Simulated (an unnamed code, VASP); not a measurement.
**Two plane-wave programs on GeCl2**

The input INCAR:

```
ALGO     = Normal         # electronic algorithm
EDIFF    = 1E-7           # SCF threshold, eV
EDIFFG   = -0.01          # ionic threshold
ENCUT    = 600            # plane-wave cutoff, eV
GGA      = PE             # functional
IBRION   = 2              # ionic algorithm
ISIF     = 3              # what is computed and relaxed
ISMEAR   = 0              # smearing method
LASPH    = T              # aspherical terms in the spheres
LCHARG   = F              # write CHGCAR
LREAL    = F              # projectors in reciprocal space
LWAVE    = F              # write WAVECAR
NELM     = 100            # most SCF steps
NSW      = 100            # ionic steps
PREC     = Accurate       # precision mode
SIGMA    = 0.02           # smearing width, eV
```

KPOINTS

```
k-points
0
Gamma
  12 12 6
```

File POSCAR:

```
GeCl2
1.0
    4.9839227580      0.0000000000      0.0000000000
   -2.4919613790      4.3162037189      0.0000000000
    0.0000000000      0.0000000000      6.5560948670
Ge Cl
1 2
Direct
    0.0000000000      0.0000000000      0.7626455260
    0.3333333333      0.6666666667      0.7625045170
    0.6666666667      0.3333333333      0.7625045170
```

Input for the unnamed code:

```yaml
crystal:
  lattice:
    - [4.983922758, 0.0, 0.0]
    - [-2.491961379, 4.3162037189, 0.0]
    - [0.0, 0.0, 6.556094867]
  atoms:
    - { symbol: Ge, position: [0.0, 0.0, 0.762645526] }
    - { symbol: Cl, position: [0.3333333333, 0.6666666667, 0.762504517] }
    - { symbol: Cl, position: [0.6666666667, 0.3333333333, 0.762504517] }
basis:
  ecutwfc: 420
kpoints:
  mp_grid: { grid: [12, 12, 6] }
hamiltonian:
  xc: pbe
scf:
  occupations: { method: gaussian, width: 0.02 }
output:
  forces: true
  stress: true
  eigenvalues: true
relax:
  adjacent_minimum: "off"
  f_tol: 0.01
  max_steps: 80
  cell: { stress_tol: 0.05 }
```

Alike in both runs: task relaxation of cell and atoms; functional PBE; k mesh 12 × 12 × 6; occupations gaussian, width 0.02 eV; no spin polarisation.

|  | VASP | unnamed code |
| --- | --- | --- |
| version | VASP 6.6.1 | unnamed code |
| potentials or method | VASP PAW PBE potentials, release 64 (Ge_d, Cl) | scalar-relativistic, plane waves, PAW |
| plane-wave cutoff (eV) | 600 | 420 |
| valence electrons in the cell | 28 | 28 |

```tsv
	VASP	unnamed code	unnamed code less VASP
gap on the k mesh at the Fermi level, each at its own relaxed structure (eV)	0.43	0.43	+0.004
relaxed volume (Å³/atom)	47.01	47.01	0.000
relaxed length of the cell vector where the two differ most in proportion (Å)	6.556	6.556	0.0000
```

Noted on VASP's run: the relaxation stopped at its first step, so nothing moved.

Run times:

- unnamed code: 16 s of wall time on 1 thread of an AMD EPYC 9R45 (Zen 5), started by `dft run input.yaml --threads 1 --pin off --max-ram 2048MiB --backend cpu --events-out ev --progress --plain --runs-dir out`.

Each time is that of a single run on a shared host, so it is rough. The unnamed code's time covers its whole relaxation, of 2 steps. The unnamed code was a development build. These times show the scale of the cost.
